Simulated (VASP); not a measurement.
# BN (F-43m) in VASP: elastic constants with PBE

Aim: the elastic constants of BN with PBE.

All numbers are computed with VASP 6.6.1; they aren't measurements. Logs are shortened: lines on timing, memory, paths and dates and some standing lists are left out, and cuts for length are marked.

### 1 The cell of the first run

Symmetry: F-43m, No. 216, cubic system. The conventional cell has a = 3.625 Å, b = 3.625 Å, c = 3.625 Å, α = 90.00°, β = 90.00°, γ = 90.00°. Within 2.1 Å of B (site symmetry -43m) lie 4 N at 1.57 Å. Within 2.1 Å of N (site symmetry -43m) lie 4 B at 1.57 Å.

### 2 Elastic constants, PBE

INCAR reads:

```
  PREC = Accurate
  ENCUT = 600
  EDIFF = 1E-8
  ISMEAR = 0
  SIGMA = 0.1
  LREAL = F
  LASPH = T
  NELM = 120
  ALGO = Normal
  ISIF = 3
  LWAVE = F
  LCHARG = F
  GGA = PE
  NBANDS = 11
  IBRION = 6
  NFREE = 2
  POTIM = 0.015
  NSW = 1
  GGA_COMPAT = F
```

KPOINTS reads:

```
regular mesh
0
Gamma
  11 11 11
```

POSCAR reads:

```
BN
1.0
    0.0000000000      1.8123667720      1.8123667720
    1.8123667720      0.0000000000      1.8123667720
    1.8123667720      1.8123667720      0.0000000000
B N
1 1
Direct
    0.0000000000      0.0000000000      0.0000000000
    0.2500000000      0.2500000000      0.2500000000
```

Potentials or basis: VASP PAW PBE potentials, release 64 (B, N).

The run is started by

```
> cat potpaw_PBE.64/B/POTCAR potpaw_PBE.64/N/POTCAR > POTCAR
> mpirun -np 1 vasp_std > vasp.out
```

OUTCAR:

```text
PREC = Accurate
   ENCUT = 600
   EDIFF = 1E-8
   ISMEAR = 0
   LREAL = F
   LASPH = T
   NELM = 120
   ISIF = 3
   GGA = PE
   IBRION = 6
   NFREE = 2
   POTIM = 0.015
   NSW = 1

 ion  position               nearest neighbor table
   1  0.000  0.000  0.000-   2 1.57   2 1.57   2 1.57   2 1.57
   2  0.250  0.250  0.250-   1 1.57   1 1.57   1 1.57   1 1.57

  LATTYP: Found a face centered cubic cell.
 ALAT       =     3.6247335440

  Lattice vectors:

 A1 = (   0.0000000000,   1.8123667720,   1.8123667720)
 A2 = (   1.8123667720,   0.0000000000,   1.8123667720)
 A3 = (   1.8123667720,   1.8123667720,   0.0000000000)

Analysis of symmetry for initial positions (statically):
=====================================================================
 Subroutine PRICEL returns:
 Original cell was already a primitive cell.

 Routine SETGRP: Setting up the symmetry group for a
 face centered cubic supercell.

 Subroutine GETGRP returns: Found 24 space group operations
 (whereof 24 operations were pure point group operations)
 out of a pool of 48 trial point group operations.

The static configuration has the point symmetry T_d .

Analysis of symmetry for dynamics (positions and initial velocities):
=====================================================================
 Subroutine PRICEL returns:
 Original cell was already a primitive cell.

 Routine SETGRP: Setting up the symmetry group for a
 face centered cubic supercell.

 Subroutine GETGRP returns: Found 24 space group operations
 (whereof 24 operations were pure point group operations)
 out of a pool of 48 trial point group operations.

The dynamic configuration has the point symmetry T_d .

 Subroutine INISYM returns: Found 24 space group operations
 (whereof 24 operations are pure point group operations),
 and found     1 'primitive' translations

----------------------------------------------------------------------------------------

[... 670 lines left out ...]
      7      18.3399      0.00000
      8      20.6795      0.00000
      9      28.5163      0.00000
     10      29.5728      0.00000
     11      33.9484      0.00000

 [... further k-points ...]

------------------------ aborting loop because EDIFF is reached ----------------------------------------

  FORCE on cell =-STRESS in cart. coord.  units (eV):
  Direction    XX          YY          ZZ          XY          YZ          ZX
  --------------------------------------------------------------------------------------
  -------------------------------------------------------------------------------------
  Total       -0.0006285      0.0015237      0.0015237      0.0000000      0.0220922      0.0000000
  in kB       -0.0845761      0.2050436      0.2050436      0.0000000      2.9729086      0.0000000
  external PRESSURE =       0.1085037 kB  Pullay stress =       0.0000000 kB
[... 17 lines left out ...]
  FREE ENERGIE OF THE ION-ELECTRON SYSTEM (eV)
  ---------------------------------------------------
  free  energy   TOTEN  =       -17.4519175655 eV

  energy  without entropy=      -17.4519175655  energy(sigma->0) =      -17.45191757

 INTERNAL STRAIN TENSORS FROM STRAINED CELLS
 ============================================

 INTERNAL STRAIN TENSOR FOR ION    1 for displacements in x,y,z  (eV/Angst):
          X           Y           Z          XY          YZ          ZX
  --------------------------------------------------------------------------------
  x     0.00000     0.00000    -0.00000    -0.00000     1.47455     0.00000
  y    -0.00000    -0.00000    -0.00000     0.00000     0.00000     1.47481
  z    -0.00000    -0.00000    -0.00000     1.47425     0.00000    -0.00000

 INTERNAL STRAIN TENSORS FROM DISPLACED ATOMS
 ============================================

 INTERNAL STRAIN TENSOR FOR ION    1 for displacements in x,y,z  (eV/Angst):
          X           Y           Z          XY          YZ          ZX
  --------------------------------------------------------------------------------
  x    -0.00000     0.00000     0.00000     0.00000     1.47203     0.00000
  y     0.00000     0.00000     0.00000     0.00000     0.00000     1.47203
  z     0.00000     0.00000    -0.00000     1.47203     0.00000     0.00000

 INTERNAL STRAIN TENSOR FOR ION    2 for displacements in x,y,z  (eV/Angst):
          X           Y           Z          XY          YZ          ZX
  --------------------------------------------------------------------------------
  x    -0.00000    -0.00000    -0.00000     0.00000    -1.47340     0.00000
  y    -0.00000    -0.00000    -0.00000     0.00000     0.00000    -1.47340
  z    -0.00000    -0.00000    -0.00000    -1.47340     0.00000     0.00000

 Eigenvectors and eigenvalues of the dynamical matrix
 ----------------------------------------------------

   1 f  =   30.859847 THz   193.898139 2PiTHz 1029.373701 cm-1   127.626016 meV
             X         Y         Z           dx          dy          dz
      0.000000  0.000000  0.000000     0.000000    0.751206    0.000000
      0.906183  0.906183  0.906183     0.000000   -0.660067    0.000000
[... 21 lines left out ...]
   6 f/i=    0.000857 THz     0.005384 2PiTHz    0.028581 cm-1     0.003544 meV
             X         Y         Z           dx          dy          dz
      0.000000  0.000000  0.000000     0.000000    0.000000   -0.660067
      0.906183  0.906183  0.906183     0.000000    0.000000   -0.751206

--------------------------------------------------------------------------------------------------------

 ELASTIC MODULI CONTR FROM IONIC RELAXATION (kBar)
 Direction    XX          YY          ZZ          XY          YZ          ZX
 --------------------------------------------------------------------------------
 XX          -0.0000     -0.0000     -0.0000     -0.0000     -0.0000     -0.0000
 YY          -0.0000     -0.0000     -0.0000     -0.0000     -0.0000     -0.0000
 ZZ          -0.0000     -0.0000     -0.0000     -0.0000     -0.0000     -0.0000
 XY          -0.0000     -0.0000     -0.0000    -12.2782      0.0000      0.0000
 YZ          -0.0000     -0.0000     -0.0000      0.0000    -12.2782      0.0000
 ZX          -0.0000     -0.0000     -0.0000      0.0000      0.0000    -12.2782
 --------------------------------------------------------------------------------

 TOTAL ELASTIC MODULI (kBar)
 Direction    XX          YY          ZZ          XY          YZ          ZX
 --------------------------------------------------------------------------------
 XX        7795.8732   1700.3692   1700.3692      0.0000     -0.0000      0.0000
 YY        1700.3692   7795.8732   1700.3692     -0.0000     -0.0000     -0.0000
 ZZ        1700.3692   1700.3692   7795.8732     -0.0000     -0.0000      0.0000
 XY           0.0000     -0.0000     -0.0000   4436.0994      0.0000      0.0000
 YZ          -0.0000     -0.0000     -0.0000      0.0000   4436.0994      0.0000
 ZX           0.0000     -0.0000      0.0000      0.0000      0.0000   4436.0994
 --------------------------------------------------------------------------------
```

OSZICAR:

```text
N       E                     dE             d eps       ncg     rms          rms(c)
DAV:   1     0.166022722390E+02    0.16602E+02   -0.54683E+03  1264   0.820E+02
DAV:   2    -0.177245662786E+02   -0.34327E+02   -0.33153E+02  1481   0.193E+02
DAV:   3    -0.184070564041E+02   -0.68249E+00   -0.68138E+00  1463   0.229E+01
DAV:   4    -0.184078953091E+02   -0.83891E-03   -0.83888E-03  1343   0.903E-01
[... 168 lines left out ...]
DAV:   3    -0.174519156317E+02    0.62430E-03   -0.20889E-03  5103   0.352E-01    0.358E-02
DAV:   4    -0.174519192739E+02   -0.36422E-05   -0.10720E-04  5481   0.101E-01    0.240E-02
DAV:   5    -0.174519175483E+02    0.17256E-05   -0.48907E-06  5229   0.190E-02    0.237E-03
DAV:   6    -0.174519175604E+02   -0.12169E-07   -0.35428E-07  5508   0.517E-03    0.142E-03
DAV:   7    -0.174519175655E+02   -0.50958E-08   -0.12015E-08  3757   0.998E-04
  17 F= -.17451918E+02 E0= -.17451918E+02  d E =-.301612E-17
```

stdout:

```text
POSCAR found type information on POSCAR B N
 POSCAR found :  2 types and       2 ions
 scaLAPACK will be used
 LDA part: xc-table for (Slater+PW92), standard interpolation
 POSCAR, INCAR and KPOINTS ok, starting setup
 FFT: planning ... GRIDC
 FFT: planning ... GRID_SOFT
 FFT: planning ... GRID
 WAVECAR not read
 entering main loop
 Found     2 degrees of freedom:
 Adding 6 more for cell shape distortion
 Finite differences POTIM= 0.01500 DOF=   8
 bond charge predicted
 Finite differences progress:
 bond charge predicted
 Finite differences progress:
 bond charge predicted
 Finite differences progress:
 bond charge predicted
 Finite differences progress:
 bond charge predicted
 Finite differences progress:
 bond charge predicted
 Finite differences progress:
 bond charge predicted
 Finite differences progress:
 bond charge predicted
 Finite differences progress:
 bond charge predicted
 Finite differences progress:
 bond charge predicted
 Finite differences progress:
 bond charge predicted
 Finite differences progress:
 bond charge predicted
 Finite differences progress:
 bond charge predicted
 Finite differences progress:
 bond charge predicted
 Finite differences progress:
 bond charge predicted
 Finite differences progress:
 bond charge predicted
 Finite differences progress:
```

Wall time 5 min (1 thread of Intel Xeon 8481C, shared host); peak memory 0.22 GiB.

Results:

| Item | Value |
| --- | --- |
| Elastic constants C11, C12, C44 | 780, 170, 444 GPa |
| Voigt bulk modulus | 373 GPa |
| Highest phonon frequency at Γ, LO-TO splitting left out | 1029 cm⁻¹ |

Phonon frequencies in cm⁻¹ (negative: imaginary):
```csv
q point,frequencies
"(0.000, 0.000, 0.000)",0 0 0 1029 1029 1029
```

Elastic tensor in Voigt notation (GPa, in the Cartesian axes of the cell as first typed):
```
780 170 170   0   0   0
170 780 170   0   0   0
170 170 780   0   0   0
  0   0   0 444   0   0
  0   0   0   0 444   0
  0   0   0   0   0 444
```

Clamped-ion elastic tensor (GPa):
```
780 170 170   0   0   0
170 780 170   0   0   0
170 170 780   0   0   0
  0   0   0 445   0   0
  0   0   0   0 445   0
  0   0   0   0   0 445
```
